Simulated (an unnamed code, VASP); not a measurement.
## One calculation of SnO, two programs

The input INCAR:

```
SYSTEM = SnO
ALGO = Normal
EDIFF = 1E-6
ENCUT = 520
GGA = PS
ISIF = 2
ISMEAR = 0
IVDW = 12
LASPH = .True.
LCHARG = .False.
LREAL = .False.
LWAVE = .False.
NBANDS = 28
NELM = 60
PREC = Accurate
SIGMA = 0.05
```

KPOINTS

```
k-points
0
Gamma
  10 6 8
  0 0 0
```

POSCAR

```
SnO
1.0
    3.1571805821      0.0000000000      0.0000000000
    0.0000000000      5.3395362956      0.0000000000
    0.0000000000      0.0000000000      4.7676310594
Sn O
2 2
Direct
    0.0000000000      0.2319090000      0.5131440000
    0.5000000000      0.7680910000      0.0131440000
    0.0000000000      0.8912500000      0.7368570000
    0.5000000000      0.1087500000      0.2368570000
```

Input for the unnamed code:

```yaml
crystal:
  lattice:
    - [3.1571805821, 0.0, 0.0]
    - [0.0, 5.3395362956, 0.0]
    - [0.0, 0.0, 4.7676310594]
  atoms:
    - { symbol: Sn, position: [0.0, 0.231909, 0.513144] }
    - { symbol: Sn, position: [0.5, 0.768091, 0.013144] }
    - { symbol: O, position: [0.0, 0.89125, 0.736857] }
    - { symbol: O, position: [0.5, 0.10875, 0.236857] }
basis:
  ecutwfc: 420
kpoints:
  mp_grid: { grid: [10, 6, 8] }
hamiltonian:
  xc: pbesol
  dispersion: d3bj
scf:
  occupations: { method: gaussian, width: 0.05 }
output:
  forces: true
  stress: true
  eigenvalues: true
```

Alike in both runs: task single point; functional PBEsol; dispersion D3(BJ); k mesh 10 × 6 × 8; occupations gaussian, width 0.05 eV; no spin polarisation.

```csv
,VASP,unnamed code
version,VASP 6.6.1,unnamed code
potentials or method,"VASP PAW PBE potentials, release 64 (Sn_d, O)","scalar-relativistic, plane waves, PAW"
plane-wave cutoff (eV),520,420
valence electrons in the cell,40,40
```

The unnamed code gave:

- gap on the k mesh at the Fermi level (eV): 1.13
- least direct gap on the mesh (eV): 1.36
- pressure (GPa): -2.8
- traceless stress, the component that is largest in VASP (GPa): -2.86
- rms of the force components (eV/Å): 0.265

**Question.** What did VASP give for the same quantities?

**Answer.** gap on the k mesh at the Fermi level (eV): 1.12; least direct gap on the mesh (eV): 1.35; pressure (GPa): -2.6; traceless stress, the component that is largest in VASP (GPa): -2.84; rms of the force components (eV/Å): 0.247.

VASP's potentials were made for PBE, not for PBEsol. Atom by atom the forces differ by 0.034 eV/Å (rms over components).

Time and hardware:

- unnamed code: 35 s of wall time on 1 thread of an Intel Xeon at 2.5 GHz (Skylake/Cascade Lake), started by `dft run input.yaml --threads 1 --pin off --max-ram 2560MiB --backend cpu --events-out ev --progress --plain --runs-dir out`.

Each time is that of a single run on a shared host, so it is rough. A run may also have computed things that aren't shown. The unnamed code was a development build.
